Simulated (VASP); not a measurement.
Set up this calculation in VASP 6.6.1, as the native input.

```yaml
Task: single point
Functional: PBE
Potentials_or_basis: VASP PAW PBE potentials, release 64 (Si, Ge_d, O)
Cutoff: 600 eV
k_mesh: 4 × 4 × 2
Occupations: gaussian, width 0.1 eV
Spin: no spin polarisation
Dipole_correction: no
Further_INCAR_settings: ALGO = Normal; EDIFF = 1e-06; NBANDS = 59
```

The structure of SiGe3O8 lies in POSCAR:

```
SiGe3O8
1.0
    5.0726093499      0.0009470207      0.0042480571
    0.0009537837      5.0737671903     -0.0027748576
    0.0064122376     -0.0041499882      7.5902448005
Si Ge O
1 3 8
Direct
    0.4999025643      0.5003323460     -0.0000173880
    0.5000384678      0.0001814437      0.7572451204
    0.9997086305      0.4997045251      0.2427624287
    1.0002871033     -0.0001561388      0.4999638814
    0.2496341147      0.8536385939      0.6289906175
    0.7392410976      0.3701926175      0.1161487630
    0.8529852147      0.7501127426      0.3715255445
    0.3694704805      0.2608925729      0.8837590348
    0.1464855757      0.2479722045      0.3696663650
    0.6299466269      0.7393316580      0.8832671311
    0.7516373749      0.1470791138      0.6298324602
    0.2606627491      0.6307183206      0.1168560414
```

The input as run:

INCAR

```
SYSTEM = SiGe3O8
PREC = Accurate
ENCUT = 600
EDIFF = 1E-6
ISMEAR = 0
SIGMA = 0.1
LREAL = .False.
LASPH = .True.
NELM = 120
ALGO = Normal
ISIF = 2
LWAVE = .False.
LCHARG = .False.
GGA = PE
NBANDS = 59
GGA_COMPAT = .False.
```

KPOINTS

```
Automatic mesh
0
Gamma
  4 4 2
  0 0 0
```

Potentials or basis: VASP PAW PBE potentials, release 64 (Si, Ge_d, O).

Command:

```sh
$ cat potpaw_PBE.64/Si/POTCAR potpaw_PBE.64/Ge_d/POTCAR potpaw_PBE.64/O/POTCAR > POTCAR
$ mpirun -np 1 vasp_std > vasp.out
```

It gave:

```
Pressure               : -0.4 GPa
Largest force          : 0.069 eV/Å
Band gap on the k mesh : 3.94 eV (least direct gap 3.98 eV)
```

It took 8.7 min on 1 thread of Oxide Virtual Turin-like Processor, with other jobs on the host, peak memory 0.41 GiB.
